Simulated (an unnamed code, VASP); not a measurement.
Cu3O2 in VASP and in the unnamed code

```
Cu O
1.0
    -1.91590    1.91590    3.77990
     1.91590   -1.91590    3.77990
     1.91590    1.91590   -3.77990
Cu O
3 2
Direct
  0.25000 0.75000 0.50000
  0.75000 0.25000 0.50000
  0.00000 0.00000 0.00000
  0.00000 0.50000 0.50000
  0.50000 0.00000 0.50000
```

Alike in both runs: task single point; functional LDA; k mesh 14 × 14 × 14; occupations gaussian, width 0.15 eV; no spin polarisation.

```csv
,VASP,unnamed code
version,VASP 6.6.1,unnamed code
potentials or method,"VASP PAW LDA potentials, release 64 (Cu, O)","scalar-relativistic, plane waves, PAW"
plane-wave cutoff (eV),520,520
valence electrons in the cell,45,69
```

```tsv
	VASP	unnamed code	unnamed code less VASP
gap on the k mesh at the Fermi level (eV)	none	none	-
pressure (GPa)	-5.8	-6.8	-1.03
traceless stress, the component that is largest in VASP (GPa)	-14.71	-15.20	-0.492
```

The unnamed code warns that its potentials were made for another functional, while VASP's fit it. LDA's correlation is that of Perdew and Zunger in VASP and of Perdew and Wang (1992) in the unnamed code. A gap of «none» marks a metal or a gap that the smearing closes. VASP's potentials hold 45 valence electrons a cell and the unnamed code's 69, so a difference there can come from the potentials and not from the codes.

Cost of the runs:

- unnamed code: 24 s of wall time on 4 threads of an Arm Neoverse N1, started by `dft run input.yaml --threads 4 --pin off --max-ram 8192MiB --backend cpu --events-out ev --progress --plain --runs-dir out`.

Each run was timed once on a host shared with other jobs, which can slow it. A run may also have computed things that aren't shown. The unnamed code was a development build. These times show the scale of the cost.
